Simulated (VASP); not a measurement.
# GeSb2Te4 (P321) in VASP: single point with PBE

Aim: the single point of GeSb2Te4 with PBE.

All numbers are computed with VASP 6.6.1; they aren't measurements. Logs are shortened: lines on timing, memory, paths and dates and some standing lists are left out, and cuts for length are marked.

## (1) The cell of the first run

It takes space group P321 (No. 150, trigonal). The conventional cell has a = 6.471 Å, b = 6.471 Å, c = 5.559 Å, α = 90.00°, β = 90.00°, γ = 120.00°. Within 3.8 Å of Ge (site symmetry 32) lie 8 Te at 2.74 to 3.73 Å. Within 4.3 Å of Sb (site symmetry 3) lie 9 Te at 3.26 to 3.74 Å and 3 Sb at 3.75 Å. Te (site symmetry 2) has 2 Ge at 2.74 to 3.73 Å and 4 Sb at 3.26 to 3.51 Å and 6 Te at 3.35 to 3.90 Å within 4.0 Å. Te (site symmetry 32) has 2 Ge at 2.78 Å and 6 Sb at 3.74 Å and 6 Te at 3.90 Å within 4.0 Å.

The cell was generated, and may not be a known phase.

## (2) Single point, PBE

INCAR reads:

```
SYSTEM = GeSb2Te4
ALGO = Normal
EDIFF = 1E-6
ENCUT = 500
GGA = PE
GGA_COMPAT = .FALSE.
ISIF = 2
ISMEAR = 0
LASPH = .TRUE.
LCHARG = .TRUE.
LELF = .TRUE.
LREAL = .FALSE.
LVHAR = .TRUE.
LWAVE = .FALSE.
NBANDS = 33
NELM = 120
PREC = Accurate
SIGMA = 0.2
```

KPOINTS reads:

```
k-points
0
G
  3 3 3
  0 0 0
```

POSCAR reads:

```
GeSb2Te4
1.0
    6.4708350290      0.0000000000      0.0000000000
   -3.2354175145      5.6039075189      0.0000000000
    0.0000000000      0.0000000000      5.5587887491
Ge Sb Te
1 2 4
Direct
    0.0000000000      0.0000000000      0.5000000000
    0.3333333333      0.6666666667      0.0279753273
    0.6666666667      0.3333333333      0.9720246727
    0.5771505450      0.0000000000      0.5000000000
    0.0000000000      0.5771505450      0.5000000000
    0.4228494550      0.4228494550      0.5000000000
    0.0000000000      0.0000000000      0.0000000000
```

Potentials or basis: VASP PAW PBE potentials, release 64 (Ge_d, Sb, Te).

Run with:

```console
> cat potpaw_PBE.64/Ge_d/POTCAR potpaw_PBE.64/Sb/POTCAR potpaw_PBE.64/Te/POTCAR > POTCAR
> mpirun -np 1 vasp_std > vasp.out
```

OUTCAR:

```text
SYSTEM = GeSb2Te4
   EDIFF = 1E-6
   ENCUT = 500
   GGA = PE
   ISIF = 2
   ISMEAR = 0
   LASPH = .TRUE.
   LREAL = .FALSE.
   NELM = 120
   PREC = Accurate

 ion  position               nearest neighbor table
   1  0.000  0.000  0.500-   4 2.74   5 2.74   6 2.74   7 2.78   7 2.78
   2  0.333  0.667  0.028-   5 3.26   4 3.26   6 3.26   5 3.51   4 3.51   6 3.51   3 3.75   3 3.75
                             3 3.75
   3  0.667  0.333  0.972-   4 3.26   5 3.26   6 3.26   4 3.51   5 3.51   6 3.51   2 3.75   2 3.75
                             2 3.75
   4  0.577  0.000  0.500-   1 2.74   3 3.26   2 3.26   6 3.35   5 3.35   6 3.35   5 3.35   3 3.51
                             2 3.51
   5  0.000  0.577  0.500-   1 2.74   2 3.26   3 3.26   6 3.35   6 3.35   4 3.35   4 3.35   2 3.51
                             3 3.51
   6  0.423  0.423  0.500-   1 2.74   3 3.26   2 3.26   5 3.35   5 3.35   4 3.35   4 3.35   3 3.51
                             2 3.51
   7  0.000  0.000  0.000-   1 2.78   1 2.78

  LATTYP: Found a hexagonal cell.
 ALAT       =     6.4708350290
 C/A-ratio  =     0.8590527690

  Lattice vectors:

 A1 = (   6.4708350290,   0.0000000000,   0.0000000000)
 A2 = (  -3.2354175145,   5.6039075189,   0.0000000000)
 A3 = (   0.0000000000,   0.0000000000,   5.5587887491)

Analysis of symmetry for initial positions (statically):
=====================================================================
 Subroutine PRICEL returns:
 Original cell was already a primitive cell.

 Routine SETGRP: Setting up the symmetry group for a
 hexagonal supercell.

 Subroutine GETGRP returns: Found  6 space group operations
 (whereof  6 operations were pure point group operations)
 out of a pool of 24 trial point group operations.

The static configuration has the point symmetry D_3 .

Analysis of symmetry for dynamics (positions and initial velocities):
=====================================================================
 Subroutine PRICEL returns:
 Original cell was already a primitive cell.

 Routine SETGRP: Setting up the symmetry group for a
 hexagonal supercell.

 Subroutine GETGRP returns: Found  6 space group operations
 (whereof  6 operations were pure point group operations)
 out of a pool of 24 trial point group operations.

The dynamic configuration has the point symmetry D_3 .

 Subroutine INISYM returns: Found  6 space group operations
 (whereof  6 operations are pure point group operations),
 and found     1 'primitive' translations

----------------------------------------------------------------------------------------

                                     Primitive cell

  volume of cell :     201.5726

  direct lattice vectors                    reciprocal lattice vectors
     6.470835029  0.000000000  0.000000000     0.154539560  0.089223457  0.000000000
    -3.235417514  5.603907519  0.000000000     0.000000000  0.178446913  0.000000000
     0.000000000  0.000000000  5.558788749     0.000000000  0.000000000  0.179895305

  length of vectors
     6.470835029  6.470835029  5.558788749     0.178446913  0.178446913  0.179895305

  position of ions in fractional coordinates (direct lattice)
     0.000000000  0.000000000  0.500000000
     0.333333333  0.666666667  0.027975327
     0.666666667  0.333333333  0.972024673
     0.577150545  0.000000000  0.500000000
     0.000000000  0.577150545  0.500000000
     0.422849455  0.422849455  0.500000000
     0.000000000  0.000000000  0.000000000

  ion indices of the primitive-cell ions
   primitive index   ion index
                 1           1
                 2           2
                 3           3
                 4           4
                 5           5
                 6           6
                 7           7

----------------------------------------------------------------------------------------

 KPOINTS: k-points

Automatic generation of k-mesh.
 Grid dimensions read from file:
 generate k-points for:    3    3    3

 Generating k-lattice:

  Cartesian coordinates                     Fractional coordinates (reciprocal lattice)
     0.051513187  0.029741152  0.000000000     0.333333333  0.000000000  0.000000000
     0.000000000  0.059482304  0.000000000     0.000000000  0.333333333  0.000000000
     0.000000000  0.000000000  0.059965102     0.000000000  0.000000000  0.333333333

  Length of vectors
     0.059482304  0.059482304  0.059965102

  Shift w.r.t. Gamma in fractional coordinates (k-lattice)
     0.000000000  0.000000000  0.000000000

 Subroutine IBZKPT returns following result:
 ===========================================

 Found      7 irreducible k-points:

 Following reciprocal coordinates:
            Coordinates               Weight
  0.000000  0.000000  0.000000      1.000000
  0.333333 -0.000000  0.000000      6.000000
  0.333333  0.333333  0.000000      2.000000
  0.000000  0.000000  0.333333      2.000000
  0.333333 -0.000000  0.333333      6.000000
  0.000000  0.333333  0.333333      6.000000
  0.333333  0.333333  0.333333      4.000000
   k-points           NKPTS =      7   k-points in BZ     NKDIM =      7   number of bands    NBANDS=     33
   number of dos      NEDOS =    301   number of ions     NIONS =      7
   total plane-waves  NPLWV =  96768
   dimension x,y,z NGX =    48 NGY =   48 NGZ =   42
   dimension x,y,z NGXF=    96 NGYF=   96 NGZF=   84
   ions per type =               1   2   4
   NGX,Y,Z   is equivalent  to a cutoff of  12.33, 12.33, 12.56 a.u.
   NGXF,Y,Z  is equivalent  to a cutoff of  24.66, 24.66, 25.12 a.u.
 SYSTEM =  GeSb2Te4
   PREC   = accura    normal or accurate (medium, high low for compatibility)
   ISTART =      0    job   : 0-new  1-cont  2-samecut
   ICHARG =      2    charge: 1-file 2-atom 10-const
   ISPIN  =      1    spin polarized calculation?
   LNONCOLLINEAR =      F non collinear calculations
   LSORBIT =      F    spin-orbit coupling
   LASPH  =      T    aspherical Exc in radial PAW
   ENCUT  =  500.0 eV  36.75 Ry    6.06 a.u.  11.80 11.80 10.13*2*pi/ulx,y,z
   NELM   =    120;   NELMIN=  2; NELMDL= -5     # of ELM steps
   EDIFF  = 0.1E-05   stopping-criterion for ELM
   LREAL  =      F    real-space projection
   EDIFFG = 0.1E-04   stopping-criterion for IOM
   NSW    =      0    number of steps for IOM
   IBRION =     -1    ionic relax: 0-MD 1-quasi-New 2-CG
   NFREE  =      0    steps in history (QN), initial steepest desc. (CG)
   ISIF   =      2    stress and relaxation
   ISYM   =      2    0-nonsym 1-usesym 2-fastsym
   POTIM  = 0.5000    time-step for ionic-motion
   TEBEG  =    0.0;   TEEND  =   0.0 temperature during run
   PSTRESS=    0.0 pullay stress
   NELECT =      48.0000    total number of electrons
   NUPDOWN=      -1.0000    fix difference up-down
   EMIN   =  10.00;   EMAX   =-10.00  energy-range for DOS
   EFERMI =   0.00;   METHOD = LEGACY
   ISMEAR =     0;   SIGMA  =   0.20  broadening in eV -4-tet -1-fermi 0-gaus
   EFERMI_NEDOS =   21; number of points for ismear=-14 and -15
   IALGO  =     38    algorithm
   IMIX   =      4    mixing-type and parameters
     AMIX     =   0.40;   BMIX     =  1.00
     AMIX_MAG =   1.60;   BMIX_MAG =  1.00
  volume/ion in A,a.u.               =      28.80       194.33
  Fermi-wavevector in a.u.,A,eV,Ry     =   1.014717  1.917536 14.009235  1.029650
  Thomas-Fermi vector in A             =   2.147960
   LORBIT       =      0    0 simple, 1 ext, 2 COOP (PROOUT), +10 PAW based schemes
   GGA     = PE    functional components
   LHFCALC =     F    Hartree Fock is set to
   AEXX    =    0.0000 exact exchange contribution
   IVDW    =     0    specifies the selected vdW correction
   LEPSILON=     F    determine dielectric tensor
   LRPA    =     F    only Hartree local field effects (RPA)
 non-spin polarized calculation
 Gauss-broadening in eV      SIGMA  =   0.20
  energy-cutoff  :      500.00
  volume of cell :      201.57
 maximum number of plane-waves:      5151
 NGX is ok and might be reduce to    48

 number of electron      47.9999992 magnetization

 Free energy of the ion-electron system (eV)
  ---------------------------------------------------
  ext. energy  EPLUGINS =         0.00000000
  ---------------------------------------------------
  free energy    TOTEN  =       -23.72131421 eV

  energy without entropy =      -23.62491730  energy(sigma->0) =      -23.67311575

 E-fermi :   7.0246     XC(G=0):  -9.8225

 val. band max:        6.9871029871   @ k =   0.3333  -0.0000   0.0000
 cond. band min:       7.0550039524   @ k =   0.0000   0.3333   0.3333
 fundamental gap:      0.0679009653
 Fermi energy:         7.0245959676

 k-point     1 :       0.0000    0.0000    0.0000
  band No.  band energies     occupation
      1     -17.7210      2.00000
      2     -17.7210      2.00000
      3     -17.7183      2.00000
      4     -17.6990      2.00000
      5     -17.6990      2.00000
      6      -6.5204      2.00000
[... 25 lines left out ...]
     32      10.8193      0.00000
     33      11.5387      0.00000

 k-point     2 :       0.3333   -0.0000    0.0000
  band No.  band energies     occupation
      1     -17.7210      2.00000
      2     -17.7209      2.00000
      3     -17.7182      2.00000
      4     -17.6990      2.00000
      5     -17.6990      2.00000
      6      -6.0644      2.00000
[... 25 lines left out ...]
     32      10.9303      0.00000
     33      11.3487      0.00000

 k-point     3 :       0.3333    0.3333    0.0000
  band No.  band energies     occupation
      1     -17.7209      2.00000
      2     -17.7209      2.00000
      3     -17.7182      2.00000
      4     -17.6990      2.00000
      5     -17.6990      2.00000
      6      -5.2280      2.00000
[... 25 lines left out ...]
     32       9.4312      0.00000
     33      12.8933      0.00000

 k-point     4 :       0.0000    0.0000    0.3333
  band No.  band energies     occupation
      1     -17.7209      2.00000
      2     -17.7209      2.00000
      3     -17.7182      2.00000
      4     -17.6991      2.00000
      5     -17.6991      2.00000
      6      -6.2315      2.00000
[... 25 lines left out ...]
     32      11.0552      0.00000
     33      11.0638      0.00000

 k-point     5 :       0.3333   -0.0000    0.3333
  band No.  band energies     occupation
      1     -17.7210      2.00000
      2     -17.7209      2.00000
      3     -17.7182      2.00000
      4     -17.6991      2.00000
      5     -17.6991      2.00000
      6      -5.7835      2.00000
[... 25 lines left out ...]
     32      10.5918      0.00000
     33      10.7966      0.00000

 k-point     6 :       0.0000    0.3333    0.3333
  band No.  band energies     occupation
      1     -17.7210      2.00000
      2     -17.7209      2.00000
      3     -17.7182      2.00000
      4     -17.6991      2.00000
      5     -17.6991      2.00000
      6      -5.7847      2.00000
[... 25 lines left out ...]
     32      10.6207      0.00000
     33      10.7837      0.00000

 k-point     7 :       0.3333    0.3333    0.3333
  band No.  band energies     occupation
      1     -17.7209      2.00000
      2     -17.7209      2.00000
      3     -17.7182      2.00000
      4     -17.6991      2.00000
      5     -17.6991      2.00000
      6      -5.0285      2.00000
[... 25 lines left out ...]
     32       9.4894      0.00000
     33      10.2780      0.00000

------------------------ aborting loop because EDIFF is reached ----------------------------------------

  FORCE on cell =-STRESS in cart. coord.  units (eV):
  Direction    XX          YY          ZZ          XY          YZ          ZX
  --------------------------------------------------------------------------------------
  -------------------------------------------------------------------------------------
  Total        0.6635136      0.6635136     -0.4014416      0.0000000     -0.0000000      0.0000000
  in kB        5.2738647      5.2738647     -3.1908142      0.0000000     -0.0000000      0.0000000
  external PRESSURE =       2.4523051 kB  Pullay stress =       0.0000000 kB

 VOLUME and BASIS-vectors are now :
 -----------------------------------------------------------------------------
  energy-cutoff  :      500.00
  volume of cell :      201.57
      direct lattice vectors                 reciprocal lattice vectors
     6.470835029  0.000000000  0.000000000     0.154539560  0.089223457  0.000000000
    -3.235417514  5.603907519  0.000000000     0.000000000  0.178446913  0.000000000
     0.000000000  0.000000000  5.558788749     0.000000000  0.000000000  0.179895305

 POSITION                                       TOTAL-FORCE (eV/Angst)
 -----------------------------------------------------------------------------------
      0.00000      0.00000      2.77939         0.000000      0.000000      0.000000
     -0.00000      3.73594      0.15551         0.000000      0.000000     -0.003035
      3.23542      1.86797      5.40328        -0.000000      0.000000      0.003035
      3.73465      0.00000      2.77939        -0.008325      0.000000      0.000000
     -1.86732      3.23430      2.77939         0.004163     -0.007210      0.000000
      1.36809      2.36961      2.77939         0.004163      0.007210     -0.000000
      0.00000      0.00000      0.00000         0.000000      0.000000      0.000000
 -----------------------------------------------------------------------------------
    total drift:                               -0.000009     -0.000016      0.000005

  FREE ENERGIE OF THE ION-ELECTRON SYSTEM (eV)
  ---------------------------------------------------
  free  energy   TOTEN  =       -23.7213142079 eV

  energy  without entropy=      -23.6249173004  energy(sigma->0) =      -23.67311575
```

Wall time 74 s (1 thread of Intel Xeon 8481C, shared host); peak memory 0.31 GiB.

What came out:

| Item | Value |
| --- | --- |
| Free energy | -23.7213 eV |
| Pressure | 0.2 GPa |
| Largest force | 0.008 eV/Å |
| Band gap on the k mesh | zero (bands 24 and 25 overlap by 1.32 eV) |

Forces in eV/Å, atoms in the order of the input:
```
Ge   0.000  0.000  0.000
Sb   0.000  0.000 -0.003
Sb   0.000  0.000  0.003
Te  -0.008  0.000  0.000
Te   0.004 -0.007  0.000
Te   0.004  0.007  0.000
Te   0.000  0.000  0.000
```

Caveat: the k points lie up to 0.38 Å⁻¹ apart, too coarse for converged energies and pressures of a metal; spin-orbit coupling is left out, which moves the levels of the heavy elements.

The gap in the log of VASP goes by the Fermi energy; the results here count the filled bands.